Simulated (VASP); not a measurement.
Here is a VASP 6.6.1 calculation.

INCAR

```
ALGO     = Normal         # electronic algorithm
EDIFF    = 1E-6           # SCF threshold, eV
EDIFFG   = -0.01          # ionic threshold
ENCUT    = 600            # plane-wave cutoff, eV
GGA      = PE             # functional
IBRION   = 2              # ionic algorithm
ISIF     = 3              # what is computed and relaxed
ISMEAR   = -1             # smearing method
ISPIN    = 2              # spin polarisation
LASPH    = T              # aspherical terms in the spheres
LCHARG   = F              # write CHGCAR
LMAXMIX  = 4              # l up to which the mixer works
LORBIT   = 11             # projections on sites
LREAL    = F              # projectors in reciprocal space
LWAVE    = F              # write WAVECAR
MAGMOM   = -4 1 -4 2      # initial moments
NELM     = 150            # most SCF steps
NSW      = 60             # ionic steps
PREC     = Accurate       # precision mode
SIGMA    = 0.1            # smearing width, eV
```

KPOINTS

```
k-points
0
Gamma
  5 5 5
```

POSCAR

```
Sr2FeCl
1.0
    1.9567720000      3.3892220000      0.0000000000
   -1.9567720000      3.3892220000      0.0000000000
    0.0000000000     -2.2594820000      7.0105840000
Fe Cl Sr
1 1 2
Direct
    0.5000000000      0.5000000000      0.5000000000
    0.0000000000      0.0000000000      0.0000000000
    0.2308000000      0.2308000000      0.6924000000
    0.7692000000      0.7692000000      0.3076000000
```

Potentials or basis: VASP PAW PBE potentials, release 64 (Fe, Cl, Sr_sv).

Launch:

```bash
$ cat potpaw_PBE.64/Fe/POTCAR potpaw_PBE.64/Cl/POTCAR potpaw_PBE.64/Sr_sv/POTCAR > POTCAR
$ mpirun -np 1 vasp_std > vasp.out
```

Problem. What does it give for the relaxed volume?

Solution. 30.63 Å³/atom.

Problem. What does it give for the relaxed cell?

Solution. a = 4.128 Å, b = 4.128 Å, c = 8.637 Å, α = 103.83°, β = 103.83°, γ = 60.00°.

Problem. What does it give for the site moments?

Solution. Fe -2.66; Cl +0.01; Sr +0.07 μB.

Problem. Estimate the net moment.

Solution. -2.11 μB per cell.

Step by step:
```csv
step,energy change (eV),largest force (eV/Å),pressure (GPa),volume (Å³)
1,0.0000,3.0622,15.60,92.99
2,-1.8462,0.9024,0.44,126.90
3,-1.8636,0.4600,-1.58,138.93
4,-1.8807,0.6401,-0.78,133.55
5,-1.8800,0.6734,-0.61,132.64
6,-1.9512,0.5438,-0.51,130.52
7,-2.0593,0.2335,-0.23,125.64
8,-2.0081,0.3676,1.32,115.70
9,-2.0846,0.0020,0.11,122.10
10,-2.0845,0.0140,0.09,121.89
11,-2.0851,0.0134,0.05,122.40
12,-2.0851,0.0136,0.11,122.52
13,-2.0851,0.0123,-0.03,122.76
14,-2.0851,0.0121,-0.05,122.70
15,-2.0851,0.0121,-0.07,122.61
16,-2.0851,0.0123,-0.03,122.57
17,-2.0851,0.0126,-0.02,122.55
18,-2.0851,0.0125,-0.04,122.54
19,-2.0851,0.0058,0.07,122.26
20,-2.0851,0.0100,0.12,122.40
21,-2.0851,0.0119,0.07,122.49
22,-2.0851,0.0125,0.07,122.51
23,-2.0851,0.0127,0.08,122.53
24,-2.0851,0.0128,0.05,122.53
25,-2.0851,0.0128,0.04,122.53
26,-2.0851,0.0129,0.03,122.54
27,-2.0852,0.0058,0.01,122.52
```

Caveat: the k points lie up to 0.36 Å⁻¹ apart in the final cell; the volume moved by over 15 % at a fixed basis, so the end points are rough; a cell with one magnetic atom can't hold antiferromagnetic order, which such compounds often take.

Time and hardware: the PBE cell relaxation behind this (4 atoms in its input) took 38 min (wall time) on one MPI rank of Intel Xeon 6975P-C (Granite Rapids). The host was shared with other jobs, which can slow a run.
